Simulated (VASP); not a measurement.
# Mg2Si (Fm-3m) in VASP: a series of runs

The runs below take Mg2Si through single point, with PBE.

All numbers are computed with VASP 6.6.1; they aren't measurements. Logs are shortened: lines on timing, memory, paths and dates and some standing lists are left out, and cuts for length are marked.

**1. The cell of the first run**

Symmetry: Fm-3m, No. 225, cubic system. Conventional cell: a = 6.514 Å, b = 6.514 Å, c = 6.514 Å, α = 90.00°, β = 90.00°, γ = 90.00°. Mg (site symmetry -43m) has 4 Si at 2.82 Å and 6 Mg at 3.26 Å within 3.7 Å. Within 3.7 Å of Si (site symmetry m-3m) lie 8 Mg at 2.82 Å.

**2. Single point, PBE (Be replaced by Mg, lengths x 1.178, strained)**

Contents of INCAR:

```
ALGO = Normal ; EDIFF = 1E-6
ENCUT = 600 ; GGA = PE
GGA_COMPAT = F ; ISIF = 2
ISMEAR = 0 ; LASPH = T
LCHARG = F ; LREAL = F
LWAVE = F ; NBANDS = 11
NELM = 120 ; PREC = Accurate
SIGMA = 0.1
```

Contents of KPOINTS:

```
k-points
0
Gamma
  6 6 6
```

Contents of POSCAR:

```
Mg2Si
1.0
    0.0000000000      3.2572171010      3.2572171010
    3.2572171010      0.0000000000      3.2572171010
    3.2572171010      3.2572171010      0.0000000000
Mg Si
2 1
Direct
    0.7500000000      0.7500000000      0.7500000000
    0.2500000000      0.2500000000      0.2500000000
    0.0000000000      0.0000000000      0.0000000000
```

Potentials or basis: VASP PAW PBE potentials, release 64 (Mg, Si).

Command:

```bash
cat potpaw_PBE.64/Mg/POTCAR potpaw_PBE.64/Si/POTCAR > POTCAR
mpirun -np 1 vasp_std > vasp.out
```

OUTCAR:

```text
EDIFF = 1E-6
   ENCUT = 600
   GGA = PE
   ISIF = 2
   ISMEAR = 0
   LASPH = T
   LREAL = F
   NELM = 120
   PREC = Accurate

 ion  position               nearest neighbor table
   1  0.750  0.750  0.750-   3 2.82   3 2.82   3 2.82   3 2.82   2 3.26   2 3.26   2 3.26   2 3.26
                             2 3.26   2 3.26
   2  0.250  0.250  0.250-   3 2.82   3 2.82   3 2.82   3 2.82   1 3.26   1 3.26   1 3.26   1 3.26
                             1 3.26   1 3.26
   3  0.000  0.000  0.000-   1 2.82   1 2.82   1 2.82   1 2.82   2 2.82   2 2.82   2 2.82   2 2.82

  LATTYP: Found a face centered cubic cell.
 ALAT       =     6.5144342020

  Lattice vectors:

 A1 = (   0.0000000000,   3.2572171010,   3.2572171010)
 A2 = (   3.2572171010,   0.0000000000,   3.2572171010)
 A3 = (   3.2572171010,   3.2572171010,   0.0000000000)

Analysis of symmetry for initial positions (statically):
=====================================================================
 Subroutine PRICEL returns:
 Original cell was already a primitive cell.

 Routine SETGRP: Setting up the symmetry group for a
 face centered cubic supercell.

 Subroutine GETGRP returns: Found 48 space group operations
 (whereof 48 operations were pure point group operations)
 out of a pool of 48 trial point group operations.

The static configuration has the point symmetry O_h .

Analysis of symmetry for dynamics (positions and initial velocities):
=====================================================================
 Subroutine PRICEL returns:
 Original cell was already a primitive cell.

 Routine SETGRP: Setting up the symmetry group for a
 face centered cubic supercell.

 Subroutine GETGRP returns: Found 48 space group operations
 (whereof 48 operations were pure point group operations)
 out of a pool of 48 trial point group operations.

The dynamic configuration has the point symmetry O_h .

 Subroutine INISYM returns: Found 48 space group operations
 (whereof 48 operations are pure point group operations),
 and found     1 'primitive' translations

----------------------------------------------------------------------------------------

                                     Primitive cell

  volume of cell :      69.1147

  direct lattice vectors                    reciprocal lattice vectors
     0.000000000  3.257217101  3.257217101    -0.153505273  0.153505273  0.153505273
     3.257217101  0.000000000  3.257217101     0.153505273 -0.153505273  0.153505273
     3.257217101  3.257217101  0.000000000     0.153505273  0.153505273 -0.153505273

  length of vectors
     4.606400600  4.606400600  4.606400600     0.265878932  0.265878932  0.265878932

  position of ions in fractional coordinates (direct lattice)
     0.750000000  0.750000000  0.750000000
     0.250000000  0.250000000  0.250000000
     0.000000000  0.000000000  0.000000000

  ion indices of the primitive-cell ions
   primitive index   ion index
                 1           1
                 2           2
                 3           3

----------------------------------------------------------------------------------------

 KPOINTS: k-points

Automatic generation of k-mesh.
 Grid dimensions read from file:
 generate k-points for:    6    6    6

 Generating k-lattice:

  Cartesian coordinates                     Fractional coordinates (reciprocal lattice)
    -0.025584212  0.025584212  0.025584212     0.166666667  0.000000000  0.000000000
     0.025584212 -0.025584212  0.025584212     0.000000000  0.166666667  0.000000000
     0.025584212  0.025584212 -0.025584212     0.000000000  0.000000000  0.166666667

  Length of vectors
     0.044313155  0.044313155  0.044313155

  Shift w.r.t. Gamma in fractional coordinates (k-lattice)
     0.000000000  0.000000000  0.000000000

 Subroutine IBZKPT returns following result:
 ===========================================

 Found     16 irreducible k-points:

 Following reciprocal coordinates:
            Coordinates               Weight
  0.000000  0.000000  0.000000      1.000000
  0.166667  0.000000  0.000000      8.000000
  0.333333  0.000000  0.000000      8.000000
  0.500000  0.000000  0.000000      4.000000
  0.166667  0.166667  0.000000      6.000000
  0.333333  0.166667  0.000000     24.000000
[... 8 lines left out ...]
 -0.333333  0.333333  0.166667     24.000000
 -0.333333  0.500000  0.166667     12.000000
   k-points           NKPTS =     16   k-points in BZ     NKDIM =     16   number of bands    NBANDS=     11
   number of dos      NEDOS =    301   number of ions     NIONS =      3
   total plane-waves  NPLWV =  64000
   dimension x,y,z NGX =    40 NGY =   40 NGZ =   40
   dimension x,y,z NGXF=    80 NGYF=   80 NGZF=   80
   ions per type =               2   1
   NGX,Y,Z   is equivalent  to a cutoff of  14.44, 14.44, 14.44 a.u.
   NGXF,Y,Z  is equivalent  to a cutoff of  28.87, 28.87, 28.87 a.u.
 SYSTEM =  unknown system
   PREC   = accura    normal or accurate (medium, high low for compatibility)
   ISTART =      0    job   : 0-new  1-cont  2-samecut
   ICHARG =      2    charge: 1-file 2-atom 10-const
   ISPIN  =      1    spin polarized calculation?
   LNONCOLLINEAR =      F non collinear calculations
   LSORBIT =      F    spin-orbit coupling
   LASPH  =      T    aspherical Exc in radial PAW
   ENCUT  =  600.0 eV  44.10 Ry    6.64 a.u.   9.20  9.20  9.20*2*pi/ulx,y,z
   NELM   =    120;   NELMIN=  2; NELMDL= -5     # of ELM steps
   EDIFF  = 0.1E-05   stopping-criterion for ELM
   LREAL  =      F    real-space projection
   EDIFFG = 0.1E-04   stopping-criterion for IOM
   NSW    =      0    number of steps for IOM
   IBRION =     -1    ionic relax: 0-MD 1-quasi-New 2-CG
   NFREE  =      0    steps in history (QN), initial steepest desc. (CG)
   ISIF   =      2    stress and relaxation
   ISYM   =      2    0-nonsym 1-usesym 2-fastsym
   POTIM  = 0.5000    time-step for ionic-motion
   TEBEG  =    0.0;   TEEND  =   0.0 temperature during run
   PSTRESS=    0.0 pullay stress
   NELECT =       8.0000    total number of electrons
   NUPDOWN=      -1.0000    fix difference up-down
   EMIN   =  10.00;   EMAX   =-10.00  energy-range for DOS
   EFERMI =   0.00;   METHOD = LEGACY
   ISMEAR =     0;   SIGMA  =   0.10  broadening in eV -4-tet -1-fermi 0-gaus
   EFERMI_NEDOS =   21; number of points for ismear=-14 and -15
   IALGO  =     38    algorithm
   IMIX   =      4    mixing-type and parameters
     AMIX     =   0.40;   BMIX     =  1.00
     AMIX_MAG =   1.60;   BMIX_MAG =  1.00
  volume/ion in A,a.u.               =      23.04       155.47
  Fermi-wavevector in a.u.,A,eV,Ry     =   0.797838  1.507695  8.660730  0.636546
  Thomas-Fermi vector in A             =   1.904633
   LORBIT       =      0    0 simple, 1 ext, 2 COOP (PROOUT), +10 PAW based schemes
   GGA     = PE    functional components
   LHFCALC =     F    Hartree Fock is set to
   AEXX    =    0.0000 exact exchange contribution
   IVDW    =     0    specifies the selected vdW correction
   LEPSILON=     F    determine dielectric tensor
   LRPA    =     F    only Hartree local field effects (RPA)
 non-spin polarized calculation
 Gauss-broadening in eV      SIGMA  =   0.10
  energy-cutoff  :      600.00
  volume of cell :       69.11
 maximum number of plane-waves:      2332
 NGX is ok and might be reduce to    40

 number of electron       8.0000000 magnetization

 Free energy of the ion-electron system (eV)
  ---------------------------------------------------
  ext. energy  EPLUGINS =         0.00000000
  ---------------------------------------------------
  free energy    TOTEN  =        -8.84098469 eV

  energy without entropy =       -8.84070480  energy(sigma->0) =       -8.84084475

 E-fermi :   3.2810     XC(G=0):  -8.5315

 val. band max:        3.1476757068   @ k =   0.0000   0.0000   0.0000
 cond. band min:       3.4338063111   @ k =   0.5000   0.5000   0.0000
 fundamental gap:      0.2861306043
 Fermi energy:         3.2809978794

 k-point     1 :       0.0000    0.0000    0.0000
  band No.  band energies     occupation
      1      -5.6434      2.00000
      2       3.1477      1.94063
      3       3.1477      1.94063
      4       3.1477      1.94063
      5       4.5802      0.00000
      6       5.6075      0.00000
      7       5.6075      0.00000
      8       5.6075      0.00000
      9       8.7052      0.00000
     10       8.7052      0.00000
     11       8.8999      0.00000

 k-point     2 :       0.1667    0.0000    0.0000
  band No.  band energies     occupation
      1      -5.4149      2.00000
      2       1.4758      2.00000
      3       2.9112      2.00000
      4       2.9112      2.00000
      5       4.7876      0.00000
      6       5.9940      0.00000
      7       5.9940      0.00000
      8       6.6210      0.00000
      9       7.9456      0.00000
     10       7.9456      0.00000
     11       9.3099      0.00000

 k-point     3 :       0.3333    0.0000    0.0000
  band No.  band energies     occupation
      1      -4.8121      2.00000
      2      -0.4495      2.00000
      3       2.5917      2.00000
      4       2.5917      2.00000
      5       4.3008      0.00000
      6       5.8935      0.00000
      7       5.8935      0.00000
      8       8.1488      0.00000
      9       8.7350      0.00000
     10       8.7350      0.00000
     11       9.1395      0.00000
[... 155 lines left out ...]
 k-point    15 :      -0.3333    0.3333    0.1667
  band No.  band energies     occupation
      1      -3.9722      2.00000
      2      -0.7521      2.00000
      3       0.1912      2.00000
      4       1.3025      2.00000
      5       5.3663      0.00000
      6       5.7150      0.00000
      7       7.3297      0.00000
      8       7.8555      0.00000
      9       8.7618      0.00000
     10      10.8364      0.00000
     11      11.7941      0.00000

 k-point    16 :      -0.3333    0.5000    0.1667
  band No.  band energies     occupation
      1      -3.8176      2.00000
      2      -0.7414      2.00000
      3       0.2789      2.00000
      4       0.7875      2.00000
      5       4.8736      0.00000
      6       5.1051      0.00000
      7       7.9467      0.00000
      8       8.0150      0.00000
      9      10.8720      0.00000
     10      11.2446      0.00000
     11      11.3533      0.00000

------------------------ aborting loop because EDIFF is reached ----------------------------------------

  FORCE on cell =-STRESS in cart. coord.  units (eV):
  Direction    XX          YY          ZZ          XY          YZ          ZX
  --------------------------------------------------------------------------------------
  -------------------------------------------------------------------------------------
  Total       -1.4796432     -1.4796432     -1.4796432     -0.0000000      0.0000000      0.0000000
  in kB      -34.3002655    -34.3002655    -34.3002655     -0.0000000      0.0000000      0.0000000
  external PRESSURE =     -34.3002655 kB  Pullay stress =       0.0000000 kB

 VOLUME and BASIS-vectors are now :
 -----------------------------------------------------------------------------
  energy-cutoff  :      600.00
  volume of cell :       69.11
      direct lattice vectors                 reciprocal lattice vectors
     0.000000000  3.257217101  3.257217101    -0.153505273  0.153505273  0.153505273
     3.257217101  0.000000000  3.257217101     0.153505273 -0.153505273  0.153505273
     3.257217101  3.257217101  0.000000000     0.153505273  0.153505273 -0.153505273

 POSITION                                       TOTAL-FORCE (eV/Angst)
 -----------------------------------------------------------------------------------
      4.88583      4.88583      4.88583        -0.000000      0.000000     -0.000000
      1.62861      1.62861      1.62861         0.000000     -0.000000     -0.000000
      0.00000      0.00000      0.00000         0.000000      0.000000      0.000000
 -----------------------------------------------------------------------------------
    total drift:                               -0.000000      0.000000     -0.000000

  FREE ENERGIE OF THE ION-ELECTRON SYSTEM (eV)
  ---------------------------------------------------
  free  energy   TOTEN  =        -8.8409846938 eV

  energy  without entropy=       -8.8407048021  energy(sigma->0) =       -8.84084475
```

Run time: 18 s. Hardware: 1 thread of Intel Xeon Platinum 8259CL at 2.50GHz (Skylake/Cascade Lake), shared host; peak memory 0.23 GiB.

Results:

| Quantity | Value |
| --- | --- |
| Free energy | -8.8410 eV |
| Pressure | -3.4 GPa |
| Band gap on the k mesh | 0.29 eV (least direct gap 1.43 eV) |

Levels at points of the mesh, in eV from the valence-band top:
| k point | band 2 | band 3 | band 4 | band 5 | band 6 | band 7 |
| --- | --- | --- | --- | --- | --- | --- |
| (0.00, 0.00, 0.00) | 0.00 | 0.00 | 0.00 | 1.43 | 2.46 | 2.46 |
| (0.50, 0.00, 0.00) | -4.52 | -0.67 | -0.67 | 0.97 | 2.51 | 2.51 |
| (0.50, 0.50, 0.00) | -4.25 | -1.84 | -1.84 | 0.29 | 0.29 | 7.49 |

Caveat: the cell differs from its parent crystal (Be replaced by Mg, lengths x 1.178, strained); the cell stands under tension; semilocal functionals underestimate gaps, and a narrow one can read as zero. A k mesh can miss the band edges.

**3. Single point, PBE (Be replaced by Mg, lengths x 1.178, strained)**

Contents of INCAR:

```
SYSTEM = Mg2Si
PREC = Accurate
ENCUT = 600
EDIFF = 1E-6
ISMEAR = 0
SIGMA = 0.01
LREAL = .FALSE.
LASPH = .TRUE.
NELM = 120
ALGO = Normal
ISIF = 2
LWAVE = .FALSE.
LCHARG = .FALSE.
GGA = PE
NBANDS = 11
GGA_COMPAT = .FALSE.
```

Contents of KPOINTS:

```
regular mesh
0
G
  10 10 10
  0 0 0
```

POSCAR is that of step 2.

Potentials or basis: VASP PAW PBE potentials, release 64 (Mg, Si).

Command:

```bash
cat potpaw_PBE.64/Mg/POTCAR potpaw_PBE.64/Si/POTCAR > POTCAR
mpirun -np 1 vasp_std > vasp.out
```

Wall time 45 s (1 thread of Intel Xeon Platinum 8259CL at 2.50GHz (Skylake/Cascade Lake), shared host); peak memory 0.25 GiB.

Results (log left out):

* Free energy: -8.8632 eV
* Pressure: -3.4 GPa
* Band gap on the k mesh: 0.29 eV (least direct gap 1.43 eV)

Levels at points of the mesh, in eV from the valence-band top:
| k point | band 2 | band 3 | band 4 | band 5 | band 6 | band 7 |
| --- | --- | --- | --- | --- | --- | --- |
| (0.00, 0.00, 0.00) | 0.00 | 0.00 | 0.00 | 1.43 | 2.47 | 2.47 |
| (0.50, 0.00, 0.00) | -4.52 | -0.67 | -0.67 | 0.97 | 2.52 | 2.52 |
| (0.50, 0.50, 0.00) | -4.24 | -1.84 | -1.84 | 0.29 | 0.30 | 7.50 |

Caveat: the cell differs from its parent crystal (Be replaced by Mg, lengths x 1.178, strained); the cell stands under tension; semilocal functionals underestimate gaps, and a narrow one can read as zero. A k mesh can miss the band edges.
